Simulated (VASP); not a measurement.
# SrBrCl in VASP: single point with PBE0

Aim: the single point of SrBrCl with PBE0.

Everything below comes from runs of VASP 6.6.1. Logs are shortened: lines on timing, memory, paths and dates and some standing lists are left out, and cuts for length are marked.

**1. The cell of the first run**

The cell holds a slab with vacuum, 3 atoms: a = 4.494 Å, b = 4.494 Å, c = 30.888 Å, α = 90.00°, β = 90.00°, γ = 120.00°.

**2. Single point, PBE0**

Input file POSCAR:

```
SrBrCl
1.0
    4.4938013376      0.0000000000      0.0000000000
   -2.2469006688      3.8917461179      0.0000000000
    0.0000000000      0.0000000000     30.8878841560
Sr Cl Br
1 1 1
Direct
    0.0000000000      0.0000000000      0.2941383996
    0.3333333333      0.6666666667      0.3379211327
    0.6666666667      0.3333333333      0.2420696203
```

Input file INCAR.step1:

```
ALGO = Normal ; DIPOL = 0.5 0.5 0.291
EDIFF = 1E-5 ; ENCUT = 400
GGA = PE ; GGA_COMPAT = F
IDIPOL = 3 ; ISIF = 2
ISMEAR = 0 ; LASPH = T
LCHARG = F ; LDIPOL = T
LREAL = F ; LWAVE = T
NBANDS = 19 ; NELM = 120
NELMDL = -8 ; PREC = Accurate
SIGMA = 0.01
```

Input file INCAR.step2:

```
AEXX = 0.25 ; ALGO = Normal
DIPOL = 0.5 0.5 0.291 ; EDIFF = 1E-6
ENCUT = 400 ; GGA = PE
GGA_COMPAT = F ; IDIPOL = 3
ISIF = 2 ; ISMEAR = 0
ISTART = 1 ; LASPH = T
LCHARG = F ; LDIPOL = T
LHFCALC = T ; LREAL = F
LWAVE = F ; NBANDS = 19
NELM = 120 ; PREC = Accurate
PRECFOCK = Normal ; SIGMA = 0.01
```

Input file KPOINTS:

```
k-points
0
Gamma
  6 6 1
```

Potentials or basis: VASP PAW PBE potentials, release 64 (Sr_sv, Cl, Br).

Run with:

```bash
$ cat potpaw_PBE.64/Sr_sv/POTCAR potpaw_PBE.64/Cl/POTCAR potpaw_PBE.64/Br/POTCAR > POTCAR
$ cp INCAR.step1 INCAR
$ mpirun -np 1 vasp_std > vasp.out
$ cp INCAR.step2 INCAR
$ mpirun -np 1 vasp_std > vasp.out
```

OUTCAR:

```text
AEXX = 0.25
   EDIFF = 1E-6
   ENCUT = 400
   GGA = PE
   ISIF = 2
   ISMEAR = 0
   ISTART = 1
   LASPH = T
   LHFCALC = T
   LREAL = F
   NELM = 120
   PREC = Accurate
   PRECFOCK = Normal

 ion  position               nearest neighbor table
   1  0.000  0.000  0.294-   2 2.93   2 2.93   2 2.93   3 3.05   3 3.05   3 3.05
   2  0.333  0.667  0.338-   1 2.93   1 2.93   1 2.93
   3  0.667  0.333  0.242-   1 3.05   1 3.05   1 3.05

  LATTYP: Found a hexagonal cell.
 ALAT       =     4.4938013376
 C/A-ratio  =     6.8734422898

  Lattice vectors:

 A1 = (   4.4938013376,   0.0000000000,   0.0000000000)
 A2 = (  -2.2469006688,   3.8917461179,   0.0000000000)
 A3 = (   0.0000000000,   0.0000000000,  30.8878841560)

Analysis of symmetry for initial positions (statically):
=====================================================================
 Subroutine PRICEL returns:
 Original cell was already a primitive cell.

 Routine SETGRP: Setting up the symmetry group for a
 hexagonal supercell.

 Subroutine GETGRP returns: Found  6 space group operations
 (whereof  6 operations were pure point group operations)
 out of a pool of 24 trial point group operations.

The static configuration has the point symmetry C_3v.

Analysis of symmetry for dynamics (positions and initial velocities):
=====================================================================
 Subroutine PRICEL returns:
 Original cell was already a primitive cell.

 Routine SETGRP: Setting up the symmetry group for a
 hexagonal supercell.

 Subroutine GETGRP returns: Found  6 space group operations
 (whereof  6 operations were pure point group operations)
 out of a pool of 24 trial point group operations.

The dynamic configuration has the point symmetry C_3v.

 Subroutine INISYM returns: Found  6 space group operations
 (whereof  6 operations are pure point group operations),
 and found     1 'primitive' translations

----------------------------------------------------------------------------------------

                                     Primitive cell

  volume of cell :     540.1900

  direct lattice vectors                    reciprocal lattice vectors
     4.493801338  0.000000000  0.000000000     0.222528751  0.128477034  0.000000000
    -2.246900669  3.891746118  0.000000000     0.000000000  0.256954069  0.000000000
     0.000000000  0.000000000 30.887884156     0.000000000  0.000000000  0.032375154

  length of vectors
     4.493801338  4.493801338 30.887884156     0.256954069  0.256954069  0.032375154

  position of ions in fractional coordinates (direct lattice)
     0.000000000  0.000000000  0.294138400
     0.333333333  0.666666667  0.337921133
     0.666666667  0.333333333  0.242069620

  ion indices of the primitive-cell ions
   primitive index   ion index
                 1           1
                 2           2
                 3           3

----------------------------------------------------------------------------------------

 KPOINTS: k-points

Automatic generation of k-mesh.
 Grid dimensions read from file:
 generate k-points for:    6    6    1

 Generating k-lattice:

  Cartesian coordinates                     Fractional coordinates (reciprocal lattice)
     0.037088125  0.021412839  0.000000000     0.166666667  0.000000000  0.000000000
     0.000000000  0.042825678  0.000000000     0.000000000  0.166666667  0.000000000
     0.000000000  0.000000000  0.032375154     0.000000000  0.000000000  1.000000000

  Length of vectors
     0.042825678  0.042825678  0.032375154

  Shift w.r.t. Gamma in fractional coordinates (k-lattice)
     0.000000000  0.000000000  0.000000000

 Subroutine IBZKPT returns following result:
 ===========================================

 Found      7 irreducible k-points:

 Following reciprocal coordinates:
            Coordinates               Weight
  0.000000  0.000000  0.000000      1.000000
  0.166667  0.000000  0.000000      6.000000
  0.333333  0.000000  0.000000      6.000000
  0.500000  0.000000  0.000000      3.000000
  0.166667  0.166667  0.000000      6.000000
  0.333333  0.166667  0.000000     12.000000
  0.333333  0.333333  0.000000      2.000000
   k-points           NKPTS =      7   k-points in BZ     NKDIM =     36   number of bands    NBANDS=     19
   number of dos      NEDOS =    301   number of ions     NIONS =      3
   total plane-waves  NPLWV = 189000
   dimension x,y,z NGX =    30 NGY =   30 NGZ =  210
   dimension x,y,z NGXF=    60 NGYF=   60 NGZF=  420
   ions per type =               1   1   1
   NGX,Y,Z   is equivalent  to a cutoff of  11.10, 11.10, 11.30 a.u.
   NGXF,Y,Z  is equivalent  to a cutoff of  22.20, 22.20, 22.61 a.u.
 SYSTEM =  unknown system
   PREC   = accura    normal or accurate (medium, high low for compatibility)
   ISTART =      1    job   : 0-new  1-cont  2-samecut
   ICHARG =      0    charge: 1-file 2-atom 10-const
   ISPIN  =      1    spin polarized calculation?
   LNONCOLLINEAR =      F non collinear calculations
   LSORBIT =      F    spin-orbit coupling
   LASPH  =      T    aspherical Exc in radial PAW
   ENCUT  =  400.0 eV  29.40 Ry    5.42 a.u.   7.33  7.33 50.37*2*pi/ulx,y,z
   NELM   =    120;   NELMIN=  2; NELMDL=  0     # of ELM steps
   EDIFF  = 0.1E-05   stopping-criterion for ELM
   LREAL  =      F    real-space projection
   EDIFFG = 0.1E-04   stopping-criterion for IOM
   NSW    =      0    number of steps for IOM
   IBRION =     -1    ionic relax: 0-MD 1-quasi-New 2-CG
   NFREE  =      0    steps in history (QN), initial steepest desc. (CG)
   ISIF   =      2    stress and relaxation
   ISYM   =      3    0-nonsym 1-usesym 2-fastsym
   POTIM  = 0.5000    time-step for ionic-motion
   TEBEG  =    0.0;   TEEND  =   0.0 temperature during run
   PSTRESS=    0.0 pullay stress
   NELECT =      24.0000    total number of electrons
   NUPDOWN=      -1.0000    fix difference up-down
   EMIN   =  10.00;   EMAX   =-10.00  energy-range for DOS
   EFERMI =   0.00;   METHOD = LEGACY
   ISMEAR =     0;   SIGMA  =   0.01  broadening in eV -4-tet -1-fermi 0-gaus
   EFERMI_NEDOS =   21; number of points for ismear=-14 and -15
   IALGO  =     38    algorithm
   IMIX   =      1    mixing-type and parameters
     AMIX     =   0.40;   BMIX     =  1.00
     AMIX_MAG =   1.60;   BMIX_MAG =  1.00
  volume/ion in A,a.u.               =     180.06      1215.13
  Fermi-wavevector in a.u.,A,eV,Ry     =   0.579824  1.095709  4.574227  0.336196
  Thomas-Fermi vector in A             =   1.623686
   LORBIT       =      0    0 simple, 1 ext, 2 COOP (PROOUT), +10 PAW based schemes
   GGA     = PE    functional components
   LHFCALC =     T    Hartree Fock is set to
   PRECFOCK=normal    Normal, Fast or Accurate (Low or Medium for compatibility)
   ENCUT4O =  -1.0   cutoff for four orbital integrals eV
   NKREDX  =     1    reduce k-point grid by
   NKREDY  =     1    reduce k-point grid by
   NKREDZ  =     1    reduce k-point grid by
   AEXX    =    0.2500 exact exchange contribution
   HFSCREEN=    0.0000 screening length (either q_TF or 0.3 A-1)
   HFSCREENC=   0.0000 screening length for correlation (either q_TF or 0.3 A-1)
   ENCUTFOCK=  -1.0 apply spherical cutoff to Coloumb kernel
   IVDW    =     0    specifies the selected vdW correction
   LEPSILON=     F    determine dielectric tensor
   LRPA    =     F    only Hartree local field effects (RPA)
 non-spin polarized calculation
 Gauss-broadening in eV      SIGMA  =   0.01
  energy-cutoff  :      400.00
  volume of cell :      540.19
 maximum number of plane-waves:      9875
 NGX is ok and might be reduce to    30
  NGX = 24; NGY = 24; NGZ =160

 number of electron      24.0000002 magnetization

 dipolmoment           0.000000      0.000000     -0.038588 electrons x Angstroem

 Free energy of the ion-electron system (eV)
  ---------------------------------------------------
  ext. energy  EPLUGINS =         0.00000000
  ---------------------------------------------------
  free energy    TOTEN  =       -14.53377357 eV

  energy without entropy =      -14.53377357  energy(sigma->0) =      -14.53377357

 E-fermi :  -7.5635     XC(G=0):  -1.3754

 val. band max:       -7.6525807143   @ k =   0.0000   0.0000   0.0000
 cond. band min:      -0.3803777495   @ k =   0.0000   0.0000   0.0000
 fundamental gap:      7.2722029648
 Fermi energy:        -7.5635085187

 k-point     1 :       0.0000    0.0000    0.0000
  band No.  band energies     occupation
      1     -42.5917      2.00000
      2     -23.5728      2.00000
      3     -23.2815      2.00000
      4     -23.2815      2.00000
      5     -21.6231      2.00000
      6     -20.7000      2.00000
[... 11 lines left out ...]
     18       1.4935      0.00000
     19       1.4947      0.00000

 k-point     2 :       0.1667    0.0000    0.0000
  band No.  band energies     occupation
      1     -42.5898      2.00000
      2     -23.5391      2.00000
      3     -23.4001      2.00000
      4     -23.2912      2.00000
      5     -21.5140      2.00000
      6     -20.7167      2.00000
[... 11 lines left out ...]
     18       1.6368      0.00000
     19       1.7774      0.00000

 k-point     3 :       0.3333    0.0000    0.0000
  band No.  band energies     occupation
      1     -42.5860      2.00000
      2     -23.6431      2.00000
      3     -23.4103      2.00000
      4     -23.3105      2.00000
      5     -21.4227      2.00000
      6     -20.6757      2.00000
[... 11 lines left out ...]
     18       2.1883      0.00000
     19       2.5616      0.00000

 k-point     4 :       0.5000    0.0000    0.0000
  band No.  band energies     occupation
      1     -42.5841      2.00000
      2     -23.7300      2.00000
      3     -23.3603      2.00000
      4     -23.3201      2.00000
      5     -21.4339      2.00000
      6     -20.6172      2.00000
[... 11 lines left out ...]
     18       3.0369      0.00000
     19       3.3776      0.00000

 k-point     5 :       0.1667    0.1667    0.0000
  band No.  band energies     occupation
      1     -42.5869      2.00000
      2     -23.5689      2.00000
      3     -23.4541      2.00000
      4     -23.3189      2.00000
      5     -21.4154      2.00000
      6     -20.7052      2.00000
[... 11 lines left out ...]
     18       2.1498      0.00000
     19       2.2880      0.00000

 k-point     6 :       0.3333    0.1667    0.0000
  band No.  band energies     occupation
      1     -42.5841      2.00000
      2     -23.6715      2.00000
      3     -23.4073      2.00000
      4     -23.3528      2.00000
      5     -21.3818      2.00000
      6     -20.6488      2.00000
[... 11 lines left out ...]
     18       2.9723      0.00000
     19       3.2513      0.00000

 k-point     7 :       0.3333    0.3333    0.0000
  band No.  band energies     occupation
      1     -42.5832      2.00000
      2     -23.6198      2.00000
      3     -23.5016      2.00000
      4     -23.3538      2.00000
      5     -21.3367      2.00000
      6     -20.6505      2.00000
[... 11 lines left out ...]
     18       3.3618      0.00000
     19       3.6450      0.00000

------------------------ aborting loop because EDIFF is reached ----------------------------------------

 vacuum level on the upper side and lower side of the slab       (xc-potential included)        -0.215         0.189

  FORCE on cell =-STRESS in cart. coord.  units (eV):
  Direction    XX          YY          ZZ          XY          YZ          ZX
  --------------------------------------------------------------------------------------
  -------------------------------------------------------------------------------------
  Total        0.0837452      0.0837452     -0.0548335      0.0000000     -0.0000000      0.0000000
  in kB        0.2483842      0.2483842     -0.1626335      0.0000000     -0.0000000      0.0000000
  external PRESSURE =       0.1113783 kB  Pullay stress =       0.0000000 kB

 VOLUME and BASIS-vectors are now :
 -----------------------------------------------------------------------------
  energy-cutoff  :      400.00
  volume of cell :      540.19
      direct lattice vectors                 reciprocal lattice vectors
     4.493801338  0.000000000  0.000000000     0.222528751  0.128477034  0.000000000
    -2.246900669  3.891746118  0.000000000     0.000000000  0.256954069  0.000000000
     0.000000000  0.000000000 30.887884156     0.000000000  0.000000000  0.032375154

 POSITION                                       TOTAL-FORCE (eV/Angst)
 -----------------------------------------------------------------------------------
      0.00000      0.00000      9.08531        -0.000000      0.000000      0.002193
     -0.00000      2.59450     10.43767         0.000000     -0.000000     -0.002560
      2.24690      1.29725      7.47702        -0.000000     -0.000000      0.000367
 -----------------------------------------------------------------------------------
    total drift:                               -0.000005      0.000004     -0.001412

  FREE ENERGIE OF THE ION-ELECTRON SYSTEM (eV)
  ---------------------------------------------------
  free  energy   TOTEN  =       -14.5337735715 eV

  energy  without entropy=      -14.5337735715  energy(sigma->0) =      -14.53377357

 vacuum level on the upper side and lower side of the slab         1.030         1.441
```

It took 51 min on 1 thread of Intel Xeon 8259CL, shared host; peak memory 0.57 GiB.

Results:

```yaml
Free_energy: -14.5338 eV
Band_gap_on_the_k_mesh: 7.27 eV
```

Forces on the atoms (eV/Å):
```
Sr   0.000  0.000  0.002
Cl   0.000  0.000 -0.003
Br   0.000  0.000  0.000
```

Levels at points of the mesh, in eV from the valence-band top:
| k point | band 9 | band 10 | band 11 | band 12 | band 13 | band 14 | band 15 | band 16 |
| --- | --- | --- | --- | --- | --- | --- | --- | --- |
| (0.00, 0.00, 0.00) | -1.34 | -0.13 | 0.00 | 0.00 | 7.27 | 8.45 | 8.61 | 8.62 |
| (0.50, 0.00, 0.00) | -1.22 | -0.58 | -0.28 | -0.19 | 7.73 | 9.30 | 9.68 | 10.12 |

Caveat: the PAW data sets were made with another functional, which shifts forces and pressure a little.
